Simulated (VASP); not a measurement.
A run of VASP 6.6.1 is set up as follows.

The input INCAR:

```
SYSTEM = Si4Se3
PREC = Accurate
ENCUT = 600
EDIFF = 1E-7
ISMEAR = 0
SIGMA = 0.1
LREAL = .FALSE.
LASPH = .TRUE.
NELM = 100
ALGO = Normal
ISIF = 3
LWAVE = .FALSE.
LCHARG = .FALSE.
GGA = PE
IBRION = 2
NSW = 100
EDIFFG = -0.01
```

KPOINTS

```
regular mesh
0
G
  6 6 6
  0 0 0
```

POSCAR

```
Si4Se3
1.0
   -3.5808140342      3.5808140342      3.6076052938
    3.5808140342     -3.5808140342      3.6076052938
    3.5808140342      3.5808140342     -3.6076052938
Si Se
4 3
Direct
    0.9050235345      0.1416597791      0.2366362445
    0.9050235345      0.6683872900      0.7633637555
    0.1416597791      0.9050235345      0.2366362445
    0.6683872900      0.9050235345      0.7633637555
    0.6844518688      0.1844518688      0.5000000000
    0.1844518688      0.6844518688      0.5000000000
    0.6274147843      0.6274147843      0.0000000000
```

Potentials or basis: VASP PAW PBE potentials, release 64 (Si, Se).

Launch:

```sh
$ cat potpaw_PBE.64/Si/POTCAR potpaw_PBE.64/Se/POTCAR > POTCAR
$ mpirun -np 1 vasp_std > vasp.out
```

Q: Predict the relaxed cell.

A: a = 6.289 Å, b = 6.289 Å, c = 6.289 Å, α = 112.56°, β = 112.56°, γ = 103.45°.

Q: Predict the band gap on the k mesh.

A: Zero (bands 17 and 18 overlap by 0.58 eV).

Q: What does it give for the space group after relaxing (to 0.1 Å)?

A: I4mm (No. 107).

Forces in eV/Å, atoms in the order of the input:
```
Si   0.007  0.000 -0.002
Si  -0.007  0.000 -0.002
Si   0.000  0.007 -0.002
Si   0.000 -0.007 -0.002
Se   0.000  0.000  0.004
Se   0.000  0.000  0.004
Se   0.000  0.000  0.001
```

The PBE cell relaxation behind this (7 atoms in its input) took 11 min of wall time on one MPI rank of Intel Xeon 6975P-C (Granite Rapids). The host was shared with other jobs.
